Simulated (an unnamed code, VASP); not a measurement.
**Two plane-wave programs on CoH3**

The input INCAR:

```
PREC     = Accurate       # precision mode
ENCUT    = 600            # plane-wave cutoff, eV
EDIFF    = 1E-6           # SCF threshold, eV
ISMEAR   = 0              # smearing method
SIGMA    = 0.15           # smearing width, eV
LREAL    = False          # projectors in reciprocal space
LASPH    = True           # aspherical terms in the spheres
NELM     = 150            # most SCF steps
ALGO     = Normal         # electronic algorithm
ISIF     = 3              # what is computed and relaxed
LWAVE    = False          # write WAVECAR
LCHARG   = False          # write CHGCAR
ISPIN    = 2              # spin polarisation
MAGMOM   = 3 0 0 0        # initial moments
LORBIT   = 11             # projections on sites
LMAXMIX  = 4              # l up to which the mixer works
GGA      = PE             # functional
IBRION   = 2              # ionic algorithm
NSW      = 36             # ionic steps
EDIFFG   = -0.08          # ionic threshold
```

KPOINTS

```
Automatic mesh
0
Gamma
  5 5 3
```

The input POSCAR:

```
CoH3
1.0
    3.0470560800      0.0000000000      0.0000000000
   -1.5235280400      2.6388279700      0.0000000000
    0.0000000000      0.0000000000      5.0974914100
Co H
1 3
Direct
    0.0000000000      0.0000000000      0.0000000000
    0.0000000000      0.0000000000      0.6928415000
    0.0000000000      0.0000000000      0.3071585000
    0.0000000000      0.0000000000      0.5000000000
```

Input for the unnamed code:

```yaml
crystal:
  lattice:
    - [3.04705608, 0.0, 0.0]
    - [-1.52352804, 2.63882797, 0.0]
    - [0.0, 0.0, 5.09749141]
  atoms:
    - { symbol: Co, position: [0.0, 0.0, 0.0], spin: 3.0 }
    - { symbol: H, position: [0.0, 0.0, 0.6928415] }
    - { symbol: H, position: [0.0, 0.0, 0.3071585] }
    - { symbol: H, position: [0.0, 0.0, 0.5] }
basis:
  ecutwfc: 420
kpoints:
  mp_grid: { grid: [5, 5, 3] }
hamiltonian:
  xc: pbe
scf:
  occupations: { method: gaussian, width: 0.15 }
  lower_state_search: "off"
output:
  forces: true
  stress: true
  eigenvalues: true
  populations: true
magnetization:
  spin_polarized: true
relax:
  adjacent_minimum: "off"
  f_tol: 0.08
  max_steps: 16
  cell: { stress_tol: 0.8 }
```

Alike in both runs: task relaxation of cell and atoms; functional PBE; k mesh 5 × 5 × 3; occupations gaussian, width 0.15 eV; collinear spin.

```csv
,VASP,unnamed code
version,VASP 6.6.1,unnamed code
potentials or method,"VASP PAW PBE potentials, release 64 (Co, H), cutoff 600 eV","scalar-relativistic, plane waves, PAW"
valence electrons in the cell,12,20
```

```csv
,VASP,unnamed code,unnamed code less VASP
"gap on the k mesh at the Fermi level, each at its own relaxed structure (eV)",none,none,-
net moment per atom (μB),0.43,0.44,+0.005
size of the moment on the site where the two differ most (μB),1.73,1.54,-0.187
relaxed volume (Å³/atom),6.84,6.86,+0.020
relaxed cell length with the largest relative difference (Å),2.446,2.449,+0.0028
```

Site moments also hang on the region over which each program counts them. A gap of «none» marks a metal or a gap that the smearing closes. VASP's potentials hold 12 valence electrons a cell and the unnamed code's 20, so a difference there can come from the potentials and not from the codes.

The k mesh is coarse, so the values compare programs but aren't converged. Noted on VASP's run: the volume moved by over 15 %.

Run times:

- unnamed code: 11 s of wall time on 1 thread of an Intel Xeon Platinum 8488C (Sapphire Rapids), started by `dft run input.yaml --threads 1 --pin off --max-ram 2560MiB --backend cpu --events-out ev --progress --plain --runs-dir out`.

Each time is that of a single run on a host shared with other jobs, which can slow it. The unnamed code's time covers its whole relaxation, of 7 steps. The unnamed code was a development build. These times show the scale of the cost.
